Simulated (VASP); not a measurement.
# Si (P1) in VASP: notebook, part 2 of 2

VASP 6.6.1.

### 3 Single point, PBEsol

File INCAR:

```
PREC     = Accurate       # precision mode
ENCUT    = 500            # plane-wave cutoff, eV
EDIFF    = 1E-6           # SCF threshold, eV
ISMEAR   = -1             # smearing method
SIGMA    = 0.05           # smearing width, eV
LREAL    = Auto         
LASPH    = T              # aspherical terms in the spheres
NELM     = 120            # most SCF steps
ALGO     = Normal         # electronic algorithm
ISIF     = 2              # what is computed and relaxed
LWAVE    = F              # write WAVECAR
LCHARG   = T              # write CHGCAR
GGA      = PS             # functional
LELF     = T              # ELF
LVHAR    = T            
NELECT   = 218.0        
ISYM     = 0            
NBANDS   = 141            # bands
GGA_COMPAT= F
```

File KPOINTS:

```
Automatic mesh
0
Gamma
  1 1 1
  0.25 0.25 0.25
```

File POSCAR:

```
Si
1.0
    0.0000000000      8.1491840000      8.1491840000
    8.1491840000      0.0000000000      8.1491840000
    8.1491840000      8.1491840000      0.0000000000
Si
54
Direct
    0.9835910000      0.0178480000      0.0110950000
    0.6701270000      0.0070250000      0.9844370000
    0.0053470000      0.6650640000      0.9932740000
    0.9912750000      0.9996010000      0.6740230000
    0.3440740000      0.3305260000      0.3315290000
    0.6748290000      0.6661350000      0.9920290000
    0.6755060000      0.9845830000      0.6710150000
    0.9911940000      0.6617980000      0.6796200000
    0.6651470000      0.6588000000      0.6841150000
    0.0919760000      0.0895070000      0.0706630000
    0.7371390000      0.0805660000      0.0928670000
    0.0828190000      0.7481640000      0.0826200000
    0.0798270000      0.0831750000      0.7557920000
    0.4219350000      0.4067850000      0.4245600000
    0.7618340000      0.7513730000      0.0728590000
    0.7493430000      0.0873600000      0.7525370000
    0.0721110000      0.7464090000      0.7534880000
    0.7506830000      0.7528510000      0.7540020000
    0.0066550000      0.9840270000      0.3390450000
    0.3368010000      0.3381720000      0.0021670000
    0.6808250000      0.0007720000      0.3310080000
    0.9987370000      0.6716360000      0.3394610000
    0.3206770000      0.3362070000      0.6700340000
    0.6572980000      0.6694940000      0.3276960000
    0.0893870000      0.0840840000      0.4186140000
    0.4106120000      0.4166150000      0.0838260000
    0.7527510000      0.0771660000      0.4192130000
    0.0975210000      0.7546340000      0.4115580000
    0.4240440000      0.4226360000      0.7446980000
    0.7590070000      0.7470600000      0.4174130000
    0.0088210000      0.3444240000      0.9990980000
    0.3368680000      0.0054400000      0.3332380000
    0.6682320000      0.3331950000      0.0078710000
    0.9929660000      0.3277980000      0.6802240000
    0.3397890000      0.6585840000      0.3241270000
    0.6674510000      0.3251590000      0.6676080000
    0.0845860000      0.4139690000      0.0788010000
    0.4271120000      0.0843550000      0.4138890000
    0.7499820000      0.4256750000      0.0874880000
    0.0759850000      0.4245300000      0.7509930000
    0.4087410000      0.7487710000      0.4174230000
    0.7503420000      0.4129320000      0.7444470000
    0.3356750000      0.9961490000      0.9784810000
    0.9994890000      0.3350230000      0.3290330000
    0.3409120000      0.6572040000      0.9971370000
    0.3268980000      0.0001500000      0.6738560000
    0.6670730000      0.3424300000      0.3315810000
    0.3324740000      0.6499730000      0.6731100000
    0.4150510000      0.0868880000      0.0830590000
    0.0886390000      0.4111070000      0.4126300000
    0.4259950000      0.7483300000      0.0730120000
    0.4203350000      0.0717470000      0.7538720000
    0.7455560000      0.4227050000      0.4148780000
    0.4072950000      0.7489640000      0.7497400000
```

Potentials or basis: VASP PAW PBE potentials, release 64 (Si).

Launch:

```
$ cat potpaw_PBE.64/Si/POTCAR > POTCAR
$ mpirun -np 1 vasp_std > vasp.out
```

OUTCAR:

```text
PREC = Accurate
   ENCUT = 500
   EDIFF = 1E-6
   ISMEAR = -1
   LREAL = Auto
   LASPH = T
   NELM = 120
   ISIF = 2
   GGA = PS
   NELECT = 218.0
   ISYM = 0

 ion  position               nearest neighbor table
   1  0.984  0.018  0.011-  10 2.27  11 2.33  13 2.41  12 2.54
   2  0.670  0.007  0.984-  16 2.18  11 2.36  49 2.40  15 2.41
   3  0.005  0.665  0.993-  17 2.26  15 2.29  12 2.35  37 2.36
   4  0.991  1.000  0.674-  16 2.28  17 2.38  13 2.39  25 2.41
   5  0.344  0.331  0.332-  38 2.32  14 2.33  26 2.34  50 2.41
   6  0.675  0.666  0.992-  18 2.24  39 2.27  51 2.34  15 2.38
[... 46 lines left out ...]
  53  0.746  0.423  0.415-  47 2.28  24 2.32  36 2.38  44 2.39
  54  0.407  0.749  0.750-  45 2.33  48 2.36  46 2.37   9 2.44

IMPORTANT INFORMATION: All symmetrisations will be switched off!
NOSYMM: (Re-)initialisation of all symmetry stuff for point group C_1.

----------------------------------------------------------------------------------------

                                     Primitive cell

  volume of cell :    1082.3616

  direct lattice vectors                    reciprocal lattice vectors
     0.000000000  8.149184000  8.149184000    -0.061355836  0.061355836  0.061355836
     8.149184000  0.000000000  8.149184000     0.061355836 -0.061355836  0.061355836
     8.149184000  8.149184000  0.000000000     0.061355836  0.061355836 -0.061355836

  length of vectors
    11.524686535 11.524686535 11.524686535     0.106271426  0.106271426  0.106271426

  position of ions in fractional coordinates (direct lattice)
     0.983591000  0.017848000  0.011095000
     0.670127000  0.007025000  0.984437000
     0.005347000  0.665064000  0.993274000
     0.991275000  0.999601000  0.674023000
     0.344074000  0.330526000  0.331529000
     0.674829000  0.666135000  0.992029000
[... 46 lines left out ...]
     0.745556000  0.422705000  0.414878000
     0.407295000  0.748964000  0.749740000

  ion indices of the primitive-cell ions
   primitive index   ion index
                 1           1
                 2           2
                 3           3
                 4           4
                 5           5
                 6           6
[... 46 lines left out ...]
                53          53
                54          54

----------------------------------------------------------------------------------------

 KPOINTS: Automatic mesh

Automatic generation of k-mesh.
 Grid dimensions read from file:
 generate k-points for:    1    1    1

 Generating k-lattice:

  Cartesian coordinates                     Fractional coordinates (reciprocal lattice)
    -0.061355836  0.061355836  0.061355836     1.000000000  0.000000000  0.000000000
     0.061355836 -0.061355836  0.061355836     0.000000000  1.000000000  0.000000000
     0.061355836  0.061355836 -0.061355836     0.000000000  0.000000000  1.000000000

  Length of vectors
     0.106271426  0.106271426  0.106271426

  Shift w.r.t. Gamma in fractional coordinates (k-lattice)
     0.250000000  0.250000000  0.250000000

 Subroutine IBZKPT returns following result:
 ===========================================

 Found      4 irreducible k-points:

 Following reciprocal coordinates:
            Coordinates               Weight
  0.250000  0.250000  0.250000      2.000000
  0.250000  0.000000  0.000000      2.000000
  0.000000  0.000000 -0.250000      2.000000
  0.000000  0.250000  0.000000      2.000000
   k-points           NKPTS =      4   k-points in BZ     NKDIM =      4   number of bands    NBANDS=    141
   number of dos      NEDOS =    301   number of ions     NIONS =     54
   total plane-waves  NPLWV = 592704
   dimension x,y,z NGX =    84 NGY =   84 NGZ =   84
   dimension x,y,z NGXF=   168 NGYF=  168 NGZF=  168
   ions per type =              54
   NGX,Y,Z   is equivalent  to a cutoff of  12.12, 12.12, 12.12 a.u.
   NGXF,Y,Z  is equivalent  to a cutoff of  24.23, 24.23, 24.23 a.u.
 SYSTEM =  unknown system
   PREC   = accura    normal or accurate (medium, high low for compatibility)
   ISTART =      0    job   : 0-new  1-cont  2-samecut
   ICHARG =      2    charge: 1-file 2-atom 10-const
   ISPIN  =      1    spin polarized calculation?
   LNONCOLLINEAR =      F non collinear calculations
   LSORBIT =      F    spin-orbit coupling
   LASPH  =      T    aspherical Exc in radial PAW
   ENCUT  =  500.0 eV  36.75 Ry    6.06 a.u.  21.01 21.01 21.01*2*pi/ulx,y,z
   NELM   =    120;   NELMIN=  2; NELMDL= -5     # of ELM steps
   EDIFF  = 0.1E-05   stopping-criterion for ELM
   LREAL  =      T    real-space projection
   EDIFFG = 0.1E-04   stopping-criterion for IOM
   NSW    =      0    number of steps for IOM
   IBRION =     -1    ionic relax: 0-MD 1-quasi-New 2-CG
   NFREE  =      0    steps in history (QN), initial steepest desc. (CG)
   ISIF   =      2    stress and relaxation
   ISYM   =      0    0-nonsym 1-usesym 2-fastsym
   POTIM  = 0.5000    time-step for ionic-motion
   TEBEG  =    0.0;   TEEND  =   0.0 temperature during run
   PSTRESS=    0.0 pullay stress
   NELECT =     218.0000    total number of electrons
   NUPDOWN=      -1.0000    fix difference up-down
   EMIN   =  10.00;   EMAX   =-10.00  energy-range for DOS
   EFERMI =   0.00;   METHOD = LEGACY
   ISMEAR =    -1;   SIGMA  =   0.05  broadening in eV -4-tet -1-fermi 0-gaus
   EFERMI_NEDOS =   21; number of points for ismear=-14 and -15
   IALGO  =     38    algorithm
   IMIX   =      4    mixing-type and parameters
     AMIX     =   0.40;   BMIX     =  1.00
     AMIX_MAG =   1.60;   BMIX_MAG =  1.00
  volume/ion in A,a.u.               =      20.04       135.26
  Fermi-wavevector in a.u.,A,eV,Ry     =   0.959628  1.813434 12.529411  0.920886
  Thomas-Fermi vector in A             =   2.088841
   LORBIT       =      0    0 simple, 1 ext, 2 COOP (PROOUT), +10 PAW based schemes
   GGA     = PS    functional components
   LHFCALC =     F    Hartree Fock is set to
   AEXX    =    0.0000 exact exchange contribution
   IVDW    =     0    specifies the selected vdW correction
   LEPSILON=     F    determine dielectric tensor
   LRPA    =     F    only Hartree local field effects (RPA)
 non-spin polarized calculation
  energy-cutoff  :      500.00
  volume of cell :     1082.36
 maximum number of plane-waves:     27454
   NGX = 43   NGY = 43   NGZ = 43

 number of electron     218.0000000 magnetization

 Free energy of the ion-electron system (eV)
  ---------------------------------------------------
  ext. energy  EPLUGINS =         0.00000000
  ---------------------------------------------------
  free energy    TOTEN  =      -285.01126228 eV

  energy without entropy =     -284.83940567  energy(sigma->0) =     -284.92533398

 E-fermi :   6.4109     XC(G=0):  -9.5728

 val. band max:        6.4096468569   @ k =   0.2500   0.2500   0.2500
 cond. band min:       6.4119953086   @ k =   0.0000   0.0000  -0.2500
 fundamental gap:      0.0023484517
 Fermi energy:         6.4108966439

 k-point     1 :       0.2500    0.2500    0.2500
  band No.  band energies     occupation
      1      -6.1966      2.00000
      2      -5.4913      2.00000
      3      -5.1343      2.00000
      4      -5.0808      2.00000
      5      -4.9775      2.00000
      6      -4.8182      2.00000
[... 113 lines left out ...]
    120       7.3963      0.00000
    121       7.4557      0.00000

 k-point     2 :       0.2500    0.0000    0.0000
  band No.  band energies     occupation
      1      -6.1930      2.00000
      2      -5.5055      2.00000
      3      -5.1566      2.00000
      4      -5.0794      2.00000
      5      -4.9476      2.00000
      6      -4.8687      2.00000
[... 113 lines left out ...]
    120       7.4129      0.00000
    121       7.4522      0.00000

 k-point     3 :       0.0000    0.0000   -0.2500
  band No.  band energies     occupation
      1      -6.1972      2.00000
      2      -5.4772      2.00000
      3      -5.1677      2.00000
      4      -5.0863      2.00000
      5      -4.9703      2.00000
      6      -4.8115      2.00000
[... 113 lines left out ...]
    120       7.3534      0.00000
    121       7.4424      0.00000

 k-point     4 :       0.0000    0.2500    0.0000
  band No.  band energies     occupation
      1      -6.1925      2.00000
      2      -5.5163      2.00000
      3      -5.1446      2.00000
      4      -5.0172      2.00000
      5      -5.0087      2.00000
      6      -4.8253      2.00000
[... 113 lines left out ...]
    120       7.3773      0.00000
    121       7.4408      0.00000
 [bands above 121 left out]

------------------------ aborting loop because EDIFF is reached ----------------------------------------

  FORCE on cell =-STRESS in cart. coord.  units (eV):
  Direction    XX          YY          ZZ          XY          YZ          ZX
  --------------------------------------------------------------------------------------
  -------------------------------------------------------------------------------------
  Total       31.7242644     33.8131640     31.4532132     -2.3790634     -2.1037930      3.6991393
  in kB       46.9601825     50.0522985     46.5589560     -3.5216341     -3.1141622      5.4756906
  external PRESSURE =      47.8571457 kB  Pullay stress =       0.0000000 kB

 VOLUME and BASIS-vectors are now :
 -----------------------------------------------------------------------------
  energy-cutoff  :      500.00
  volume of cell :     1082.36
      direct lattice vectors                 reciprocal lattice vectors
     0.000000000  8.149184000  8.149184000    -0.061355836  0.061355836  0.061355836
     8.149184000  0.000000000  8.149184000     0.061355836 -0.061355836  0.061355836
     8.149184000  8.149184000  0.000000000     0.061355836  0.061355836 -0.061355836

 POSITION                                       TOTAL-FORCE (eV/Angst)
 -----------------------------------------------------------------------------------
      0.23586      8.10588      8.16091        -1.960316      0.035528     -0.597699
      8.07961     13.48335      5.51824         1.365132      1.392895     -1.748431
     13.51410      8.13795      5.46330         0.437533      0.789235     -0.309825
     13.63867     13.57082     16.22401        -0.661167      0.494853      0.968405
      5.39521      5.50561      5.49744         0.270786     -0.543842     -0.567567
     13.51268     13.58353     10.92776         1.338026      0.413803      0.044109
[... 46 lines left out ...]
      6.82562      9.45659      9.52037         0.027897      0.665194      0.220658
     12.21321      9.42889      9.42257        -0.326956      0.590545      0.390244
 -----------------------------------------------------------------------------------
    total drift:                                0.005217      0.001446     -0.004317

  FREE ENERGIE OF THE ION-ELECTRON SYSTEM (eV)
  ---------------------------------------------------
  free  energy   TOTEN  =      -285.0112622841 eV

  energy  without entropy=     -284.8394056748  energy(sigma->0) =     -284.92533398
```

Run time: 26 min. Hardware: 1 thread of Oxide Virtual Turin-like, shared host; peak memory 1.2 GiB.

Results:

```
Free energy   : -285.0113 eV
Largest force : 3.710 eV/Å
```

Forces in eV/Å, atoms in the order of the input:
```
Si  -1.960  0.036 -0.598
Si   1.365  1.393 -1.748
Si   0.438  0.789 -0.310
Si  -0.661  0.495  0.968
Si   0.271 -0.544 -0.568
Si   1.338  0.414  0.044
Si   1.603 -1.341  1.305
Si  -0.884 -1.141  1.494
Si  -0.486 -1.511  0.491
Si   1.259  0.488 -0.526
Si  -0.157 -0.537  1.197
Si   0.873  0.239  0.687
Si   0.359  0.151 -0.740
Si   0.217 -0.701  0.291
Si   0.615 -0.597 -0.705
Si  -1.721 -0.999 -0.255
Si  -0.142  0.537  1.282
Si  -1.381  0.064 -1.135
Si   1.431 -1.466  2.378
Si  -1.317 -1.132 -0.990
Si  -0.246 -0.256 -1.899
Si  -1.434  0.553  0.419
Si  -0.258  1.422  0.438
Si   0.459  0.690  1.094
Si  -0.044 -0.526 -0.838
Si   0.214  1.793  1.093
Si   0.778  0.574  1.334
Si  -0.683  0.867 -2.541
Si  -1.203  0.935 -2.562
Si   0.790 -0.672 -1.346
Si  -1.753 -1.770 -2.383
Si  -0.431  0.259 -0.319
Si  -0.404 -0.794 -0.169
Si  -0.942 -0.680  1.177
Si   0.197  0.567  0.527
Si   0.349 -0.764  1.186
Si   1.761  1.819  1.927
Si   0.092  0.490 -0.509
Si  -1.250  0.275 -0.136
Si  -0.513  0.517 -0.949
Si   0.106 -0.009  0.096
Si   1.021  0.758 -0.645
Si   2.479  2.583 -0.972
Si   0.062  0.057 -0.172
Si   1.089 -0.848  0.162
Si  -0.878 -0.304  0.263
Si  -0.663  0.681 -0.972
Si   1.602 -2.186  1.672
Si  -0.932 -0.503 -0.163
Si   1.136  0.492  0.154
Si  -0.144 -0.151 -0.437
Si  -1.117 -1.765  2.298
Si   0.028  0.665  0.221
Si  -0.327  0.591  0.390
```

Caveat: the cell carries a net charge on a neutralising background, which shifts energy and pressure; the cell is charged against a uniform background, so pressure and absolute levels hang on convention; semilocal functionals underestimate gaps, and a narrow one can read as zero; the PAW data sets were made with another functional, which shifts forces and pressure a little.

### 4 Single point, RPBE

File INCAR:

```
SYSTEM = Si
PREC = Accurate
ENCUT = 500
EDIFF = 1E-6
ISMEAR = -1
SIGMA = 0.05
LREAL = Auto
LASPH = .True.
NELM = 120
ALGO = Normal
ISIF = 2
LWAVE = .False.
LCHARG = .False.
GGA = RP
NBANDS = 141
ISYM = 0
GGA_COMPAT = .False.
```

KPOINTS is that of step 3.

POSCAR is that of step 3.

Launch:

```
$ cat potpaw_PBE.64/Si/POTCAR > POTCAR
$ mpirun -np 1 vasp_std > vasp.out
```

It took 27 min on 1 thread of Oxide Virtual Turin-like, shared host; peak memory 1.2 GiB.

The run converged. Its results:

| Property | Result |
| --- | --- |
| Free energy | -266.0798 eV |
| Pressure | 5.3 GPa |
| Largest force | 3.941 eV/Å |
| Band gap on the k mesh | 0.69 eV |

Forces in eV/Å, atoms in the order of the input:
```
Si  -2.104  0.017 -0.622
Si   1.473  1.503 -1.878
Si   0.514  0.862 -0.305
Si  -0.692  0.561  1.118
Si   0.313 -0.608 -0.604
Si   1.459  0.415  0.077
Si   1.710 -1.520  1.369
Si  -0.973 -1.237  1.626
Si  -0.560 -1.670  0.557
Si   1.329  0.533 -0.658
Si  -0.146 -0.522  1.345
Si   0.929  0.253  0.740
Si   0.388  0.177 -0.823
Si   0.165 -0.844  0.276
Si   0.675 -0.620 -0.782
Si  -1.803 -1.029 -0.259
Si  -0.165  0.613  1.366
Si  -1.526  0.115 -1.291
Si   1.500 -1.517  2.602
Si  -1.398 -1.232 -1.025
Si  -0.242 -0.307 -2.080
Si  -1.557  0.595  0.384
Si  -0.298  1.593  0.516
Si   0.558  0.756  1.233
Si  -0.059 -0.606 -0.910
Si   0.281  1.909  1.167
Si   0.786  0.575  1.439
Si  -0.741  0.891 -2.684
Si  -1.232  0.999 -2.779
Si   0.805 -0.719 -1.444
Si  -1.813 -1.777 -2.519
Si  -0.475  0.328 -0.373
Si  -0.461 -0.844 -0.205
Si  -1.014 -0.747  1.242
Si   0.249  0.549  0.545
Si   0.362 -0.893  1.295
Si   1.845  1.929  2.019
Si   0.101  0.552 -0.551
Si  -1.389  0.239 -0.167
Si  -0.545  0.465 -1.021
Si   0.116 -0.032  0.179
Si   1.123  0.884 -0.647
Si   2.672  2.734 -0.955
Si   0.105  0.048 -0.206
Si   1.150 -0.896  0.111
Si  -1.009 -0.377  0.282
Si  -0.674  0.838 -1.063
Si   1.699 -2.301  1.788
Si  -1.019 -0.552 -0.209
Si   1.210  0.515  0.207
Si  -0.147 -0.132 -0.507
Si  -1.113 -1.860  2.403
Si  -0.031  0.771  0.255
Si  -0.332  0.623  0.426
```

Stress tensor (GPa, compression positive):
```
 5.30 -0.31  0.51
-0.31  5.53 -0.28
 0.51 -0.28  5.15
```

Levels at points of the mesh, in eV from the valence-band top:
| k point | band 105 | band 106 | band 107 | band 108 | band 109 | band 110 | band 111 | band 112 |
| --- | --- | --- | --- | --- | --- | --- | --- | --- |
| (0.25, 0.25, 0.25) | -0.80 | -0.71 | -0.16 | -0.01 | 0.70 | 0.73 | 0.83 | 0.93 |

Caveat: the cell stands under pressure; the PAW data sets were made with another functional, which shifts forces and pressure a little; a shifted mesh leaves out Γ, where band edges can lie.
